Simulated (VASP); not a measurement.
# K2NaAsSe2 (P1) in VASP: single point with r2SCAN

Aim: the single point of K2NaAsSe2 with r2SCAN.

All numbers are computed with VASP 6.6.1; they aren't measurements. Logs are shortened: lines on timing, memory, paths and dates and some standing lists are left out, and cuts for length are marked.

## 1. The cell of the first run

The typed cell holds 12 atoms: a = 6.953 Å, b = 6.595 Å, c = 9.419 Å, α = 67.59°, β = 115.83°, γ = 91.10°.

## 2. Single point, r2SCAN

POSCAR reads:

```
K2NaAsSe2
1.0
   -0.0632562500     -0.2516288000      6.9477673200
    6.5939018800      0.0970311400     -0.0631443500
    3.4381219300      7.9080350300     -3.7890296300
Na Se As K
2 4 2 4
Direct
    0.2215040000      0.0185180000      0.9531890000
    0.7526700000      0.9574860000      0.0120380000
    0.6016520000      0.6139890000      0.2181980000
    0.3307100000      0.3918070000      0.7557170000
    0.9059040000      0.8359570000      0.8085570000
    0.0585080000      0.2072900000      0.1885470000
    0.7112200000      0.5347000000      0.9752360000
    0.2156640000      0.4792490000      0.0084950000
    0.8341290000      0.4091090000      0.6636550000
    0.1907800000      0.6008410000      0.3540370000
    0.6875620000      0.0711840000      0.3082160000
    0.3358570000      0.9138040000      0.6432470000
```

INCAR.step1 reads:

```
  ALGO = Normal
  EDIFF = 1E-4
  ENCUT = 520
  GGA = PE
  ISMEAR = -1
  LASPH = T
  LCHARG = F
  LREAL = F
  LWAVE = T
  NBANDS = 54
  NELM = 100
  PREC = Accurate
  SIGMA = 0.1
```

INCAR.step2 reads:

```
  ALGO = Normal
  EDIFF = 1E-7
  ENCUT = 520
  ISIF = 2
  ISMEAR = -1
  ISTART = 1
  LASPH = T
  LCHARG = T
  LELF = T
  LMIXTAU = T
  LREAL = F
  LVHAR = T
  LWAVE = F
  METAGGA = R2SCAN
  NBANDS = 54
  NELM = 100
  PREC = Accurate
  SIGMA = 0.1
```

KPOINTS reads:

```
Automatic mesh
0
Gamma
  3 3 3
  0 0.5 0
```

Potentials or basis: VASP PAW PBE potentials, release 64 (Na_pv, Se, As, K_sv).

On the command line:

```bash
$ cat potpaw_PBE.64/Na_pv/POTCAR potpaw_PBE.64/Se/POTCAR potpaw_PBE.64/As/POTCAR potpaw_PBE.64/K_sv/POTCAR > POTCAR
$ cp INCAR.step1 INCAR
$ mpirun -np 1 vasp_std > vasp.out
$ cp INCAR.step2 INCAR
$ mpirun -np 1 vasp_std > vasp.out
```

OUTCAR:

```text
EDIFF = 1E-7
   ENCUT = 520
   ISIF = 2
   ISMEAR = -1
   ISTART = 1
   LASPH = T
   LREAL = F
   METAGGA = R2SCAN
   NELM = 100
   PREC = Accurate

 ion  position               nearest neighbor table
   1  0.222  0.019  0.953-   5 2.58   4 2.79   9 3.14
   2  0.753  0.957  0.012-
   3  0.602  0.614  0.218-
   4  0.331  0.392  0.756-   1 2.79   9 3.16  10 3.17  12 3.20
   5  0.906  0.836  0.809-   1 2.58   8 2.65   7 2.76
   6  0.059  0.207  0.189-   8 2.55   7 2.68  11 3.22
   7  0.711  0.535  0.975-   6 2.68   5 2.76  12 3.17
   8  0.216  0.479  0.008-   6 2.55   5 2.65
   9  0.834  0.409  0.664-   1 3.14   4 3.16
  10  0.191  0.601  0.354-   4 3.17  12 3.81
  11  0.688  0.071  0.308-   6 3.22
  12  0.336  0.914  0.643-   7 3.17   4 3.20  10 3.81

  LATTYP: Found a triclinic cell.
 ALAT       =     6.5949180627
 B/A-ratio  =     1.4390759986
 C/A-ratio  =     1.3382052234
 COS(alpha) =     0.0001146555
 COS(beta)  =     0.3555854643
 COS(gamma) =     0.6808267690

  Lattice vectors:

 A1 = (   6.5939018800,   0.0970311400,  -0.0631443500)
 A2 = (   6.5306456300,  -0.1545976600,   6.8846229700)
 A3 = (   3.2190362000,  -7.5593750900,  -3.2218820400)

Analysis of symmetry for initial positions (statically):
=====================================================================
 Subroutine PRICEL returns:
 Original cell was already a primitive cell.

 Routine SETGRP: Setting up the symmetry group for a
 triclinic supercell.

 Subroutine GETGRP returns: Found  1 space group operations
 (whereof  1 operations were pure point group operations)
 out of a pool of  2 trial point group operations.

The static configuration has the point symmetry C_1 .

Analysis of symmetry for dynamics (positions and initial velocities):
=====================================================================
 Subroutine PRICEL returns:
 Original cell was already a primitive cell.

 Routine SETGRP: Setting up the symmetry group for a
 triclinic supercell.

 Subroutine GETGRP returns: Found  1 space group operations
 (whereof  1 operations were pure point group operations)
 out of a pool of  2 trial point group operations.

[... 114 lines left out ...]
   NFREE  =      0    steps in history (QN), initial steepest desc. (CG)
   ISIF   =      2    stress and relaxation
   ISYM   =      2    0-nonsym 1-usesym 2-fastsym
   POTIM  = 0.5000    time-step for ionic-motion
   TEBEG  =    0.0;   TEEND  =   0.0 temperature during run
   PSTRESS=    0.0 pullay stress
   NELECT =      84.0000    total number of electrons
   NUPDOWN=      -1.0000    fix difference up-down
   EMIN   =  10.00;   EMAX   =-10.00  energy-range for DOS
   EFERMI =   0.00;   METHOD = LEGACY
   ISMEAR =    -1;   SIGMA  =   0.10  broadening in eV -4-tet -1-fermi 0-gaus
   EFERMI_NEDOS =   21; number of points for ismear=-14 and -15
   IALGO  =     38    algorithm
   IMIX   =      4    mixing-type and parameters
     AMIX     =   0.40;   BMIX     =  1.00
     AMIX_MAG =   1.60;   BMIX_MAG =  1.00
  volume/ion in A,a.u.               =      29.48       198.92
  Fermi-wavevector in a.u.,A,eV,Ry     =   1.013779  1.915764 13.983358  1.027748
  Thomas-Fermi vector in A             =   2.146968
   LORBIT       =      0    0 simple, 1 ext, 2 COOP (PROOUT), +10 PAW based schemes
   METAGGA = R2SCAN    functional components
   LHFCALC =     F    Hartree Fock is set to
   AEXX    =    0.0000 exact exchange contribution
   IVDW    =     0    specifies the selected vdW correction
   LEPSILON=     F    determine dielectric tensor
   LRPA    =     F    only Hartree local field effects (RPA)
 non-spin polarized calculation
  energy-cutoff  :      520.00
  volume of cell :      353.73
 maximum number of plane-waves:      9538
 NGX is ok and might be reduce to    54

 number of electron      84.0000006 magnetization

 Free energy of the ion-electron system (eV)
  ---------------------------------------------------
  ext. energy  EPLUGINS =         0.00000000
  ---------------------------------------------------
  free energy    TOTEN  =      -124.11687623 eV

  energy without entropy =     -123.83468450  energy(sigma->0) =     -123.97578036

 E-fermi :   2.5986     XC(G=0):  -8.4411

 val. band max:        2.5927030114   @ k =  -0.3333  -0.1667   0.3333
 cond. band min:       2.6141769165   @ k =  -0.3333   0.5000   0.3333
 fundamental gap:      0.0214739051
 Fermi energy:         2.5985633870

 k-point     1 :       0.0000    0.1667    0.0000
  band No.  band energies     occupation
      1     -30.5300      2.00000
      2     -30.4417      2.00000
      3     -30.4213      2.00000
      4     -30.2944      2.00000
      5     -23.5702      2.00000
      6     -23.5487      2.00000
[... 787 lines left out ...]
     53       6.4268      0.00000
     54       6.6806      0.00000

------------------------ aborting loop because EDIFF is reached ----------------------------------------

  FORCE on cell =-STRESS in cart. coord.  units (eV):
  Direction    XX          YY          ZZ          XY          YZ          ZX
  --------------------------------------------------------------------------------------
  -------------------------------------------------------------------------------------
  Total       -0.2188843      4.2579112      9.8707546      1.1720470      2.5379774      0.0500936
  in kB       -0.9914056     19.2856042     44.7081817      5.3086204     11.4954083      0.2268919
  external PRESSURE =      21.0007935 kB  Pullay stress =       0.0000000 kB

 VOLUME and BASIS-vectors are now :
 -----------------------------------------------------------------------------
  energy-cutoff  :      520.00
  volume of cell :      353.73
      direct lattice vectors                 reciprocal lattice vectors
    -0.063256250 -0.251628800  6.947767320     0.000372299  0.070017458  0.146470357
     6.593901880  0.097031140 -0.063144350     0.152629139 -0.066851781 -0.001031567
     3.438121930  7.908035030 -3.789029630    -0.001860905  0.129501843  0.004673254

 POSITION                                       TOTAL-FORCE (eV/Angst)
 -----------------------------------------------------------------------------------
      3.38527      7.48391     -2.07387         0.358704      0.820829      0.621364
      6.30735     -0.00129      5.12330         0.351299     -0.297392     -0.203039
      4.76072      1.63370      3.31461         0.503939      0.408064      0.230726
      5.16086      5.93104     -0.59048        -0.575336     -0.278745      0.794547
      8.23483      6.24726      3.17758        -0.651109     -0.787552     -0.510099
      2.01140      1.49643     -0.32100        -0.219036      0.184442      0.837865
      6.83375      7.58512      1.21243         0.428024     -0.241671     -0.838035
      3.17569      0.05941      1.43593        -0.616300      0.745069     -0.141367
      4.92659      5.07801      3.25489         0.205779     -0.263116     -0.378391
      5.16704      2.81003     -0.05390        -0.337519     -0.322829      0.041310
      1.48557      2.27128      3.60469         0.267084      0.271984     -0.281098
      8.21585      5.09098     -0.16153         0.284469     -0.239083     -0.173783
 -----------------------------------------------------------------------------------
    total drift:                                0.020015     -0.037120     -0.022147

  FREE ENERGIE OF THE ION-ELECTRON SYSTEM (eV)
  ---------------------------------------------------
  free  energy   TOTEN  =      -124.1168762295 eV

  energy  without entropy=     -123.8346844982  energy(sigma->0) =     -123.97578036
```

OUTCAR.step1:

```text
EDIFF = 1E-4
   ENCUT = 520
   GGA = PE
   ISMEAR = -1
   LASPH = T
[... 1049 lines left out ...]
      4.92659      5.07801      3.25489         0.187249     -0.314213     -0.380721
      5.16704      2.81003     -0.05390        -0.296029     -0.259491      0.045006
      1.48557      2.27128      3.60469         0.231819      0.302816     -0.292741
      8.21585      5.09098     -0.16153         0.292121     -0.258882     -0.172804
 -----------------------------------------------------------------------------------
    total drift:                               -0.001179     -0.000697      0.002082

  FREE ENERGIE OF THE ION-ELECTRON SYSTEM (eV)
  ---------------------------------------------------
  free  energy   TOTEN  =       -35.3894629253 eV

  energy  without entropy=      -35.1008528254  energy(sigma->0) =      -35.24515788
```

OSZICAR.step1:

```text
N       E                     dE             d eps       ncg     rms          rms(c)
DAV:   1     0.685150137585E+03    0.68515E+03   -0.37389E+04  1560   0.141E+03
DAV:   2     0.331040559838E+02   -0.65205E+03   -0.63090E+03  1728   0.374E+02
DAV:   3    -0.340543005749E+02   -0.67158E+02   -0.66294E+02  2160   0.111E+02
DAV:   4    -0.367803101954E+02   -0.27260E+01   -0.27054E+01  1992   0.235E+01
DAV:   5    -0.370412412530E+02   -0.26093E+00   -0.26061E+00  2714   0.513E+00    0.891E+00
DAV:   6    -0.355258248184E+02    0.15154E+01   -0.26181E+00  1878   0.581E+00    0.621E+00
DAV:   7    -0.353832858511E+02    0.14254E+00   -0.15070E+00  2080   0.365E+00    0.357E+00
DAV:   8    -0.354051033889E+02   -0.21818E-01   -0.54648E-01  2200   0.169E+00    0.140E+00
DAV:   9    -0.353885852079E+02    0.16518E-01   -0.27605E-01  1864   0.938E-01    0.461E-01
DAV:  10    -0.353878651053E+02    0.72010E-03   -0.27631E-02  1920   0.411E-01    0.207E-01
DAV:  11    -0.353889407244E+02   -0.10756E-02   -0.34278E-03  1656   0.189E-01    0.105E-01
DAV:  12    -0.353893047309E+02   -0.36401E-03   -0.84902E-04  1592   0.942E-02    0.421E-02
DAV:  13    -0.353894388979E+02   -0.13417E-03   -0.25210E-04  1264   0.554E-02    0.162E-02
DAV:  14    -0.353894629253E+02   -0.24027E-04   -0.50062E-05  1184   0.309E-02
   1 F= -.35389463E+02 E0= -.35245158E+02  d E =-.288610E+00
```

Run time: 23 min. Hardware: 1 thread of Intel Xeon Platinum 8259CL at 2.50GHz (Skylake/Cascade Lake), shared host; peak memory 0.63 GiB.

Results:

```yaml
Free_energy: -124.1169 eV
Pressure: 2.1 GPa
Largest_force: 1.142 eV/Å
Band_gap_on_the_k_mesh: zero (bands 42 and 43 overlap by 0.13 eV)
```

Forces in eV/Å, atoms in the order of the input:
```
Na   0.359  0.821  0.621
Na   0.351 -0.297 -0.203
Se   0.504  0.408  0.231
Se  -0.575 -0.279  0.795
Se  -0.651 -0.788 -0.510
Se  -0.219  0.184  0.838
As   0.428 -0.242 -0.838
As  -0.616  0.745 -0.141
K    0.206 -0.263 -0.378
K   -0.338 -0.323  0.041
K    0.267  0.272 -0.281
K    0.284 -0.239 -0.174
```

Stress tensor (GPa, compression positive):
```
-0.10  0.53  0.02
 0.53  1.93  1.15
 0.02  1.15  4.47
```

Levels at points of the mesh, in eV from the Fermi level:
```
           k point  band 38  band 39  band 40  band 41  band 42  band 43  band 44  band 45  band 46  band 47
(0.00, 0.50, 0.00)    -2.78    -2.15    -1.83    -0.28     0.05     0.16     0.28     0.71     1.25     2.16
```

Caveat: the PAW data sets were made with another functional, which shifts forces and pressure a little.

The gap in the log of VASP goes by the Fermi energy; the results here count the filled bands.